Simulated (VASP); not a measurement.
Crystal: HoAuF4.

```
CELL_PARAMETERS angstrom
2.52393 1.45719 4.11251
-2.52393 1.45719 4.11251
0.00000 -2.91438 4.11251
ATOMIC_POSITIONS crystal
Ho 0.78179 0.78179 0.78179
Au 0.57366 0.57366 0.57366
F 0.22084 0.75093 0.22084
F 0.22084 0.22084 0.75093
F 0.75093 0.22084 0.22084
F 0.19615 0.19615 0.19615
```

The cell was generated, and may not be a known phase.

```yaml
Program: VASP 6.6.1
Task: relaxation of cell and atoms
Functional: PBE
Potentials_or_basis: VASP PAW PBE potentials, release 64 (Ho_3, Au, F), 4f in core
Cutoff: 600 eV
k_mesh: 3 × 3 × 3
Occupations: gaussian, width 0.15 eV
Spin: no spin polarisation
```

At the start: pressure -4.1 GPa; volume 15.13 Å³/atom.

Where does the relaxation end?

Over 25 steps the energy falls by 587.0 meV/atom and the volume is 15.52 Å³/atom (+2.6 %); space group R3m (No. 160, to 0.1 Å) before and after.

Step by step:
```
step  energy change (eV)  largest force (eV/Å)  pressure (GPa)  volume (Å³)
   1              0.0000                2.9509           -4.05        90.75
   2             -1.5981                1.5528           -3.84        85.54
   3             -2.0528                1.9457            2.42        80.83
   4             -2.0626                1.8797            1.05        81.53
   5             -2.6027                1.6727            4.15        81.23
   6             -2.7596                1.0978            9.59        80.59
   7             -3.0043                1.0256            5.23        85.66
   8             -3.0689                1.1755            2.18        89.83
   9             -3.2276                0.8421           -0.42        91.58
  10             -3.2425                0.8419           -1.40        92.40
  11             -3.2960                0.6580           -0.34        91.65
  12             -3.3352                0.4150            0.39        90.73
  13             -3.3140                0.9087            2.51        88.85
  14             -3.3432                0.5095            1.09        90.08
  15             -3.3853                0.4685            0.65        90.98
  16             -3.4336                0.5952           -0.51        93.10
  17             -3.4632                0.3857           -0.56        93.40
  18             -3.4875                0.3026           -0.61        93.96
  19             -3.4955                0.2924           -0.06        93.48
  20             -3.5042                0.2691            0.61        92.51
  21             -3.5049                0.2595            0.96        92.12
  22             -3.5111                0.2186            0.57        92.38
  23             -3.5150                0.1577           -0.01        92.79
  24             -3.5191                0.1101           -0.05        92.91
  25             -3.5219                0.0391           -0.11        93.11
```

Final structure:
```
Ho Au F
1.0
     2.26720    1.30897    5.22900
    -2.26720    1.30897    5.22900
     0.00000   -2.61794    5.22900
Ho Au F
1 1 4
Direct
  0.72811 0.72811 0.72811
  0.54641 0.54641 0.54641
  0.24231 0.74444 0.24231
  0.24231 0.24231 0.74444
  0.74444 0.24231 0.24231
  0.24063 0.24063 0.24063
```

Caveat: the k points lie up to 0.55 Å⁻¹ apart in the final cell; a cell axis changed by over 15 % at a fixed basis, so the end point is rough; the run has no spin polarisation; the relaxation stopped at a loose force limit of 0.08 eV/Å, so its end isn't a converged minimum.

Run time: the PBE cell relaxation behind this (6 atoms in its input) took 7.1 min of wall time on one MPI rank of Intel Xeon Platinum 8559C (Emerald Rapids). Launch command: `mpirun -np 1 vasp_std > vasp.out`. The host was shared with other jobs.
